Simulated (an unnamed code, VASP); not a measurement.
**Zr3ZnN3: VASP beside the unnamed code**

```xyz
7
Lattice="3.1990 0.0000 0.0000 0.0000 3.1990 0.0000 0.0000 0.0000 8.9107" Properties=species:S:1:pos:R:3 pbc="T T T"
Zr    0.0000    0.0000    4.4554
Zr    1.5995    1.5995    6.9072
Zr    1.5995    1.5995    2.0035
Zn    0.0000    0.0000    0.0000
N     0.0000    0.0000    6.6571
N     0.0000    0.0000    2.2536
N     1.5995    1.5995    4.4554
```

Alike in both runs: functional PBE; k mesh 10 × 10 × 4; occupations gaussian, width 0.1 eV; no spin polarisation.

The unnamed code relaxed the structure, and its values are those at the end. VASP's run is a single point on that final structure, the one shown.

|  | VASP | unnamed code |
| --- | --- | --- |
| version | VASP 6.6.1 | unnamed code |
| potentials or method | VASP PAW PBE potentials, release 64 (Zr_sv, Zn, N) | scalar-relativistic, plane waves, PAW |
| plane-wave cutoff (eV) | 520 | 420 |
| valence electrons in the cell | 63 | 63 |

The unnamed code gave:

| Property | Result |
| --- | --- |
| gap on the k mesh at the Fermi level (eV) | none |
| pressure (GPa) | 0.0 |

Task: What did VASP give for the same quantities?

Result: gap on the k mesh at the Fermi level (eV): none; pressure (GPa): 0.2.

A gap of «none» marks a metal or a gap that the smearing closes.

How long it took:

|  | VASP | unnamed code |
| --- | --- | --- |
| wall time | not given | 156 s |
| run on | 1 core | 1 thread |
| processor | AMD EPYC 9R45 (Zen 5) | AMD EPYC 7R43 (Zen 3) |
| launch command | `mpirun -np 1 vasp_std > vasp.out` | `dft run input.yaml --threads 1 --pin off --max-ram 2560MiB --backend cpu --events-out ev --progress --plain --runs-dir out` |

Each time is that of a single run on a host shared with other jobs, which can slow it. The unnamed code's time covers its whole relaxation, of 10 steps. The unnamed code was a development build.
